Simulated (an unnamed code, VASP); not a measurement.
SnO2 in VASP and in the unnamed code

```
Sn O
1.0
     4.73800    0.00000    0.00000
     0.00000    4.73800    0.00000
     0.00000    0.00000    3.18650
Sn O
2 4
Direct
  0.00000 0.00000 0.00000
  0.50000 0.50000 0.50000
  0.30540 0.30540 0.00000
  0.19460 0.80540 0.50000
  0.69460 0.69460 0.00000
  0.80540 0.19460 0.50000
```

Alike in both runs: task electric field gradients; functional r2SCAN; k mesh 7 × 7 × 10; occupations fermi-dirac, width 0.01 eV; no spin polarisation.

```csv
,VASP,unnamed code
version,VASP 6.6.1,unnamed code
potentials or method,"VASP PAW PBE potentials, release 64 (Sn_d, O)","plane-wave PAW, scalar-relativistic"
plane-wave cutoff (eV),580,500
valence electrons in the cell,52,52
```

|  | VASP | unnamed code | unnamed code less VASP |
| --- | --- | --- | --- |
| gap on the k mesh at the Fermi level (eV) | 1.95 | 1.92 | -0.029 |
| pressure (GPa) | 4.0 | 2.9 | -1.03 |
| traceless stress, the component that is largest in VASP (GPa) | 0.75 | 0.42 | -0.334 |
| rms of the force components (eV/Å) | 0.004 | 0.016 | +0.0124 |
| size of Vzz on the site where it differs most (V/Å²) | 56.2 | 56.5 | +0.35 |

VASP's potentials were made for PBE, not for r2SCAN. Atom by atom the forces differ by 0.012 eV/Å (rms over components).

Run times:

|  | VASP | unnamed code |
| --- | --- | --- |
| wall time | not given | 49 s |
| run on | 1 core | 1 thread |
| processor | virtual AMD Turin | Arm Neoverse N1 |
| launch command | `mpirun -np 1 vasp_std > vasp.out` | `dft run input.yaml --threads 1 --pin off --max-ram 3072MiB --backend cpu --events-out ev --progress --plain --runs-dir out` |

Each time is that of a single run on a host shared with other jobs, which can slow it. A run may also have computed things that aren't shown. The unnamed code was a development build. These times show the scale of the cost.
